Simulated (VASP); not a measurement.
Wanted: the native input for a VASP 6.6.1 run.

```yaml
Task: single point
Functional: PBEsol
Potentials_or_basis: VASP PAW PBE potentials, release 64 (K_sv, V_sv, Mg, F)
Cutoff: 520 eV
k_mesh: 3 × 3 × 2
Occupations: gaussian, width 0.05 eV
Spin: collinear spin, ferromagnetic start
Starting_moments: "[0.0, 0.0, 0.0, 0.0, 0.81, 0.0, 0.0, 0.0, 0.0, 0.0, 0.0, 0.0, 0.0, 0.0, 0.0, 0.0, 0.02, 0.02, 0.0, 0.0] μB"
Hubbard_terms: V d U = 3.0 eV
Dipole_correction: no
Further_INCAR_settings: LREAL = Auto; ALGO = Normal; EDIFF = 1e-06; NBANDS = 90
```

The structure of K4Mg3VF12 lies in POSCAR:

```
K4Mg3VF12
1.0
    3.9897000000      3.9897000000      0.0000000000
   -3.9897000000      3.9897000000      0.0000000000
    0.0000000000      0.0000000000      7.9794000000
K V Mg F
4 1 3 12
Direct
    0.5000000000      0.0000000000      0.2512002981
    0.5000000000      0.0000000000      0.7487997019
    0.0000000000      0.5000000000      0.2512002981
    0.0000000000      0.5000000000      0.7487997019
    0.0000000000      0.0000000000      0.0000000000
    0.0000000000      0.0000000000      0.5000000000
    0.5000000000      0.5000000000      0.0000000000
    0.5000000000      0.5000000000      0.5000000000
    0.2562295092      0.7437704908      0.0000000000
    0.2502879233      0.7497120767      0.5000000000
    0.7437704908      0.2562295092      0.0000000000
    0.7497120767      0.2502879233      0.5000000000
    0.2562295092      0.2562295092      0.0000000000
    0.2502879233      0.2502879233      0.5000000000
    0.7437704908      0.7437704908      0.0000000000
    0.7497120767      0.7497120767      0.5000000000
    0.0000000000      0.0000000000      0.2567536721
    0.0000000000      0.0000000000      0.7432463279
    0.5000000000      0.5000000000      0.2510090051
    0.5000000000      0.5000000000      0.7489909949
```

The input as run:

INCAR

```
SYSTEM = K4Mg3VF12
ALGO     = Normal         ! electronic algorithm
EDIFF    = 1E-6           ! SCF threshold, eV
ENCUT    = 520            ! plane-wave cutoff, eV
GGA      = PS             ! functional
ISIF     = 2              ! what is computed and relaxed
ISMEAR   = 0              ! smearing method
ISPIN    = 2              ! spin polarisation
LASPH    = .TRUE.         ! aspherical terms in the spheres
LCHARG   = .FALSE.        ! write CHGCAR
LDAU     = .TRUE.         ! DFT+U
LDAUJ    = 0 0 0 0      
LDAUL    = -1 2 -1 -1     ! shell
LDAUPRINT= 1            
LDAUTYPE = 2            
LDAUU    = 0 3 0 0        ! U, eV
LMAXMIX  = 4              ! l up to which the mixer works
LORBIT   = 11             ! projections on sites
LREAL    = Auto         
LWAVE    = .FALSE.        ! write WAVECAR
MAGMOM   = 0 0 0 0 0.81 0 0 0 0 0 0 0 0 0 0 0 0.02 0.02 0 0 ! initial moments
NBANDS   = 90             ! bands
NELM     = 150            ! most SCF steps
PREC     = Accurate       ! precision mode
SIGMA    = 0.05           ! smearing width, eV
```

KPOINTS

```
k-points
0
G
  3 3 2
  0 0 0
```

Potentials or basis: VASP PAW PBE potentials, release 64 (K_sv, V_sv, Mg, F).

The run is started by

```console
$ cat potpaw_PBE.64/K_sv/POTCAR potpaw_PBE.64/V_sv/POTCAR potpaw_PBE.64/Mg/POTCAR potpaw_PBE.64/F/POTCAR > POTCAR
$ mpirun -np 1 vasp_std > vasp.out
```

It gave:

```
Pressure                                              : 2.1 GPa
Largest force                                         : 0.114 eV/Å
Band gap on the k mesh                                : 2.68 eV (least direct gap 2.75 eV)
Net moment                                            : 3.00 μB per cell
Site moments                                          : K +0.00; V +2.72; Mg -0.00, +0.00 (each value once); F +0.01, +0.00 (each value once) μB
Valence electrons inside the program's atomic spheres : K 7.56; V 11.45; Mg 0.39, 0.40, 0.37; F 6.12
```

Caveat: the PAW data sets were made with another functional, which shifts forces and pressure a little.

Wall time 13 min on 1 thread of Intel(R) Xeon(R) Processor (Emerald Rapids), on a shared host, peak memory 0.49 GiB.
